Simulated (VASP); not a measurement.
# TiSi16 (a cell with a defect) in VASP: single point with PBEsol

Aim: the single point of TiSi16 (a cell with a defect) with PBEsol.

Program: VASP 6.6.1. These are calculated values, not measurements. Logs are shortened: lines on timing, memory, paths and dates and some standing lists are left out, and cuts for length are marked.

## Step 1: The cell of the first run

The cell holds a defect, 17 atoms: a = 7.679 Å, b = 7.679 Å, c = 7.679 Å, α = 60.00°, β = 60.00°, γ = 60.00°.

## Step 2: Single point, PBEsol

INCAR

```
SYSTEM = TiSi16
PREC = Accurate
ENCUT = 520
EDIFF = 1E-6
ISMEAR = 0
SIGMA = 0.05
LREAL = Auto
LASPH = .TRUE.
NELM = 80
ALGO = Normal
ISIF = 2
LWAVE = .FALSE.
LCHARG = .FALSE.
GGA = PS
NBANDS = 52
```

KPOINTS

```
regular mesh
0
G
  2 2 2
  0 0 0
```

POSCAR

```
TiSi16
1.0
    0.0000000000      5.4300000000      5.4300000000
    5.4300000000      0.0000000000      5.4300000000
    5.4300000000      5.4300000000      0.0000000000
Si Ti
16 1
Direct
   -0.0133069982      0.0418421731     -0.0141756906
    0.1249884899      0.1353737569      0.1242658379
    0.0157782689     -0.0107775322      0.4975850829
    0.1249753223      0.1353613260      0.6155423573
    0.0057690608      0.5090907919      0.0067478821
    0.1092245856      0.6695875691      0.1104004604
    0.0057662063      0.5090256906      0.4780422652
    0.1517745856      0.6121318600      0.6178095764
    0.4983819521     -0.0106826888      0.0148359116
    0.6163944751      0.1352340700      0.1242499079
    0.4983966851     -0.0106920810      0.4976469613
    0.6369531308      0.0917569982      0.6358144567
    0.4770181400      0.5088820442      0.0068476059
    0.6170162983      0.6123768877      0.1522177716
    0.5140997238      0.4561954880      0.5146326888
    0.6171410681      0.6123484346      0.6180513812
    0.7655765193      0.7013930939      0.7663172192
```

Potentials or basis: VASP PAW PBE potentials, release 64 (Si, Ti_sv).

The run is started by

```bash
> cat potpaw_PBE.64/Si/POTCAR potpaw_PBE.64/Ti_sv/POTCAR > POTCAR
> mpirun -np 1 vasp_std > vasp.out
```

OUTCAR:

```text
SYSTEM = TiSi16
   PREC = Accurate
   ENCUT = 520
   EDIFF = 1E-6
   ISMEAR = 0
   LREAL = Auto
   LASPH = .TRUE.
   NELM = 80
   ISIF = 2
   GGA = PS

 ion  position               nearest neighbor table
   1  0.987  0.042  0.986-   2 2.33   4 2.33  10 2.33   6 2.33
   2  0.125  0.135  0.124-   1 2.33   5 2.34   3 2.35   9 2.35
   3  0.016  0.989  0.498-   4 2.35   2 2.35   8 2.37  12 2.38  17 2.93
   4  0.125  0.135  0.616-   1 2.33   7 2.34   3 2.35  11 2.35
   5  0.006  0.509  0.007-   6 2.32   2 2.34  14 2.44   8 2.45  17 2.64
   6  0.109  0.670  0.110-   5 2.32   7 2.32  13 2.32   1 2.33
   7  0.006  0.509  0.478-   6 2.32   4 2.34  16 2.44   8 2.44  17 2.64
   8  0.152  0.612  0.618-  15 2.28   3 2.37  17 2.44   7 2.44   5 2.45
   9  0.498  0.989  0.015-  10 2.35   2 2.35  14 2.36  12 2.38  17 2.92
  10  0.616  0.135  0.124-   1 2.33  13 2.34   9 2.35  11 2.35
  11  0.498  0.989  0.498-  10 2.35   4 2.35  16 2.36  12 2.38  17 2.91
  12  0.637  0.092  0.636-  15 2.29   3 2.38   9 2.38  11 2.38  17 2.45
  13  0.477  0.509  0.007-   6 2.32  10 2.34  16 2.44  14 2.44  17 2.64
  14  0.617  0.612  0.152-  15 2.28   9 2.36  17 2.43   5 2.44  13 2.44
  15  0.514  0.456  0.515-   8 2.28  14 2.28  12 2.29  16 2.29
  16  0.617  0.612  0.618-  15 2.29  11 2.36  17 2.43   7 2.44  13 2.44
  17  0.766  0.701  0.766-  16 2.43  14 2.43   8 2.44  12 2.45   5 2.64   7 2.64  13 2.64  11 2.91
                             9 2.92   3 2.93

  LATTYP: Found a face centered cubic cell.
 ALAT       =    10.8600000000

  Lattice vectors:

 A1 = (   0.0000000000,   5.4300000000,   5.4300000000)
 A2 = (   5.4300000000,   0.0000000000,   5.4300000000)
 A3 = (   5.4300000000,   5.4300000000,   0.0000000000)

Analysis of symmetry for initial positions (statically):
=====================================================================
 Subroutine PRICEL returns:
 Original cell was already a primitive cell.

 Routine SETGRP: Setting up the symmetry group for a
 face centered cubic supercell.

 Subroutine GETGRP returns: Found  1 space group operations
 (whereof  1 operations were pure point group operations)
 out of a pool of 48 trial point group operations.

The static configuration has the point symmetry C_1 .

Analysis of symmetry for dynamics (positions and initial velocities):
=====================================================================
 Subroutine PRICEL returns:
 Original cell was already a primitive cell.

 Routine SETGRP: Setting up the symmetry group for a
 face centered cubic supercell.

 Subroutine GETGRP returns: Found  1 space group operations
 (whereof  1 operations were pure point group operations)
 out of a pool of 48 trial point group operations.

The dynamic configuration has the point symmetry C_1 .

 Subroutine INISYM returns: Found  1 space group operations
 (whereof  1 operations are pure point group operations),
 and found     1 'primitive' translations

----------------------------------------------------------------------------------------

                                     Primitive cell

  volume of cell :     320.2060

  direct lattice vectors                    reciprocal lattice vectors
     0.000000000  5.430000000  5.430000000    -0.092081031  0.092081031  0.092081031
     5.430000000  0.000000000  5.430000000     0.092081031 -0.092081031  0.092081031
     5.430000000  5.430000000  0.000000000     0.092081031  0.092081031 -0.092081031

  length of vectors
     7.679179644  7.679179644  7.679179644     0.159489025  0.159489025  0.159489025

  position of ions in fractional coordinates (direct lattice)
     0.986693002  0.041842173  0.985824309
     0.124988490  0.135373757  0.124265838
     0.015778269  0.989222468  0.497585083
     0.124975322  0.135361326  0.615542357
     0.005769061  0.509090792  0.006747882
     0.109224586  0.669587569  0.110400460
[... 9 lines left out ...]
     0.617141068  0.612348435  0.618051381
     0.765576519  0.701393094  0.766317219

  ion indices of the primitive-cell ions
   primitive index   ion index
                 1           1
                 2           2
                 3           3
                 4           4
                 5           5
                 6           6
[... 9 lines left out ...]
                16          16
                17          17

----------------------------------------------------------------------------------------

 KPOINTS: regular mesh

Automatic generation of k-mesh.
 Grid dimensions read from file:
 generate k-points for:    2    2    2

 Generating k-lattice:

  Cartesian coordinates                     Fractional coordinates (reciprocal lattice)
    -0.046040516  0.046040516  0.046040516     0.500000000  0.000000000  0.000000000
     0.046040516 -0.046040516  0.046040516     0.000000000  0.500000000  0.000000000
     0.046040516  0.046040516 -0.046040516     0.000000000  0.000000000  0.500000000

  Length of vectors
     0.079744512  0.079744512  0.079744512

  Shift w.r.t. Gamma in fractional coordinates (k-lattice)
     0.000000000  0.000000000  0.000000000

 Subroutine IBZKPT returns following result:
 ===========================================

 Found      8 irreducible k-points:

 Following reciprocal coordinates:
            Coordinates               Weight
  0.000000  0.000000  0.000000      1.000000
  0.500000  0.000000  0.000000      1.000000
  0.000000  0.500000  0.000000      1.000000
  0.000000  0.000000  0.500000      1.000000
  0.500000  0.500000  0.500000      1.000000
  0.500000  0.500000  0.000000      1.000000
  0.000000  0.500000  0.500000      1.000000
  0.500000  0.000000  0.500000      1.000000
   k-points           NKPTS =      8   k-points in BZ     NKDIM =      8   number of bands    NBANDS=     52
   number of dos      NEDOS =    301   number of ions     NIONS =     17
   total plane-waves  NPLWV = 216000
   dimension x,y,z NGX =    60 NGY =   60 NGZ =   60
   dimension x,y,z NGXF=   120 NGYF=  120 NGZF=  120
   ions per type =              16   1
   NGX,Y,Z   is equivalent  to a cutoff of  12.99, 12.99, 12.99 a.u.
   NGXF,Y,Z  is equivalent  to a cutoff of  25.98, 25.98, 25.98 a.u.
 SYSTEM =  TiSi16
   PREC   = accura    normal or accurate (medium, high low for compatibility)
   ISTART =      0    job   : 0-new  1-cont  2-samecut
   ICHARG =      2    charge: 1-file 2-atom 10-const
   ISPIN  =      1    spin polarized calculation?
   LNONCOLLINEAR =      F non collinear calculations
   LSORBIT =      F    spin-orbit coupling
   LASPH  =      T    aspherical Exc in radial PAW
   ENCUT  =  520.0 eV  38.22 Ry    6.18 a.u.  14.28 14.28 14.28*2*pi/ulx,y,z
   NELM   =     80;   NELMIN=  2; NELMDL= -5     # of ELM steps
   EDIFF  = 0.1E-05   stopping-criterion for ELM
   LREAL  =      T    real-space projection
   EDIFFG = 0.1E-04   stopping-criterion for IOM
   NSW    =      0    number of steps for IOM
   IBRION =     -1    ionic relax: 0-MD 1-quasi-New 2-CG
   NFREE  =      0    steps in history (QN), initial steepest desc. (CG)
   ISIF   =      2    stress and relaxation
   ISYM   =      2    0-nonsym 1-usesym 2-fastsym
   POTIM  = 0.5000    time-step for ionic-motion
   TEBEG  =    0.0;   TEEND  =   0.0 temperature during run
   PSTRESS=    0.0 pullay stress
   NELECT =      76.0000    total number of electrons
   NUPDOWN=      -1.0000    fix difference up-down
   EMIN   =  10.00;   EMAX   =-10.00  energy-range for DOS
   EFERMI =   0.00;   METHOD = LEGACY
   ISMEAR =     0;   SIGMA  =   0.05  broadening in eV -4-tet -1-fermi 0-gaus
   EFERMI_NEDOS =   21; number of points for ismear=-14 and -15
   IALGO  =     38    algorithm
   IMIX   =      4    mixing-type and parameters
     AMIX     =   0.40;   BMIX     =  1.00
     AMIX_MAG =   1.60;   BMIX_MAG =  1.00
  volume/ion in A,a.u.               =      18.84       127.11
  Fermi-wavevector in a.u.,A,eV,Ry     =   1.013607  1.915439 13.978610  1.027399
  Thomas-Fermi vector in A             =   2.146786
   LORBIT       =      0    0 simple, 1 ext, 2 COOP (PROOUT), +10 PAW based schemes
   GGA     = PS    functional components
   LHFCALC =     F    Hartree Fock is set to
   AEXX    =    0.0000 exact exchange contribution
   IVDW    =     0    specifies the selected vdW correction
   LEPSILON=     F    determine dielectric tensor
   LRPA    =     F    only Hartree local field effects (RPA)
 non-spin polarized calculation
 Gauss-broadening in eV      SIGMA  =   0.05
  energy-cutoff  :      520.00
  volume of cell :      320.21
 maximum number of plane-waves:      8646
 NGX is ok and might be reduce to    60

 number of electron      75.9999998 magnetization

 Free energy of the ion-electron system (eV)
  ---------------------------------------------------
  ext. energy  EPLUGINS =         0.00000000
  ---------------------------------------------------
  free energy    TOTEN  =       -97.99310529 eV

  energy without entropy =      -97.96757633  energy(sigma->0) =      -97.98034081

 E-fermi :   6.7757     XC(G=0):  -9.8905

 val. band max:        6.7480198499   @ k =   0.0000   0.0000   0.0000
 cond. band min:       6.7806179848   @ k =   0.5000   0.0000   0.0000
 fundamental gap:      0.0325981349
 Fermi energy:         6.7757164601

 k-point     1 :       0.0000    0.0000    0.0000
  band No.  band energies     occupation
      1     -49.7389      2.00000
      2     -26.2321      2.00000
      3     -26.2027      2.00000
      4     -26.2011      2.00000
      5      -5.7700      2.00000
      6      -3.5553      2.00000
[... 42 lines left out ...]
     49       8.2017      0.00000
     50       8.4198      0.00000

 k-point     2 :       0.5000    0.0000    0.0000
  band No.  band energies     occupation
      1     -49.7389      2.00000
      2     -26.2321      2.00000
      3     -26.2027      2.00000
      4     -26.2011      2.00000
      5      -5.0607      2.00000
      6      -4.8427      2.00000
[... 310 lines left out ...]
 k-point     8 :       0.5000    0.0000    0.5000
  band No.  band energies     occupation
      1     -49.7389      2.00000
      2     -26.2321      2.00000
      3     -26.2027      2.00000
      4     -26.2011      2.00000
      5      -4.7341      2.00000
      6      -4.6449      2.00000
[... 42 lines left out ...]
     49       9.7675      0.00000
     50      10.3793      0.00000
 [bands above 50 left out]

------------------------ aborting loop because EDIFF is reached ----------------------------------------

  FORCE on cell =-STRESS in cart. coord.  units (eV):
  Direction    XX          YY          ZZ          XY          YZ          ZX
  --------------------------------------------------------------------------------------
  -------------------------------------------------------------------------------------
  Total        3.6215992      3.6479806      3.5664027      0.2599334      0.2383765     -0.2366789
  in kB       18.1209716     18.2529733     17.8447917      1.3005984      1.1927366     -1.1842424
  external PRESSURE =      18.0729122 kB  Pullay stress =       0.0000000 kB

 VOLUME and BASIS-vectors are now :
 -----------------------------------------------------------------------------
  energy-cutoff  :      520.00
  volume of cell :      320.21
      direct lattice vectors                 reciprocal lattice vectors
     0.000000000  5.430000000  5.430000000    -0.092081031  0.092081031  0.092081031
     5.430000000  0.000000000  5.430000000     0.092081031 -0.092081031  0.092081031
     5.430000000  5.430000000  0.000000000     0.092081031  0.092081031 -0.092081031

 POSITION                                       TOTAL-FORCE (eV/Angst)
 -----------------------------------------------------------------------------------
      5.58023     10.71077      5.58495        -0.099375      0.097043     -0.105567
      1.40984      1.35345      1.41377        -0.065650      0.029636     -0.068911
      8.07337      2.78756      5.45715        -0.077015      0.074110     -0.045383
      4.07741      4.02101      1.41363        -0.029930      0.067788     -0.069472
      2.80100      0.06797      2.79569        -0.097707     -0.050137     -0.085620
      4.23534      1.19256      4.22895        -0.088495      0.092303     -0.073461
[... 9 lines left out ...]
      6.68107      6.70709      6.67613        -0.045420      0.317508     -0.048512
      7.96967      8.31818      7.96564         0.813077     -0.799643      0.834651
 -----------------------------------------------------------------------------------
    total drift:                               -0.000695      0.000741      0.007021

  FREE ENERGIE OF THE ION-ELECTRON SYSTEM (eV)
  ---------------------------------------------------
  free  energy   TOTEN  =       -97.9931052895 eV

  energy  without entropy=      -97.9675763277  energy(sigma->0) =      -97.98034081
```

It took 3.9 min on 1 thread of Intel Xeon Platinum 8259CL at 2.50GHz (Skylake/Cascade Lake), shared host; peak memory 0.5 GiB.

Results:

| Property | Result |
| --- | --- |
| Free energy | -97.9931 eV |
| Pressure | 1.8 GPa |
| Largest force | 1.413 eV/Å |
| Band gap on the k mesh | zero (bands 38 and 39 overlap by 0.29 eV) |

Forces in eV/Å, atoms in the order of the input:
```
Si  -0.099  0.097 -0.106
Si  -0.066  0.030 -0.069
Si  -0.077  0.074 -0.045
Si  -0.030  0.068 -0.069
Si  -0.098 -0.050 -0.086
Si  -0.088  0.092 -0.073
Si   0.048  0.098 -0.082
Si  -0.021  0.022 -0.341
Si  -0.032  0.070 -0.075
Si  -0.064  0.066 -0.030
Si  -0.070  0.027 -0.072
Si   0.179 -0.184  0.175
Si  -0.087  0.092  0.055
Si  -0.329  0.034 -0.036
Si   0.066 -0.054  0.069
Si  -0.045  0.318 -0.049
Ti   0.813 -0.800  0.835
```

Caveat: the k points lie up to 0.50 Å⁻¹ apart; the PAW data sets were made with another functional, which shifts forces and pressure a little.

The gap in the log of VASP goes by the Fermi energy; the results here count the filled bands.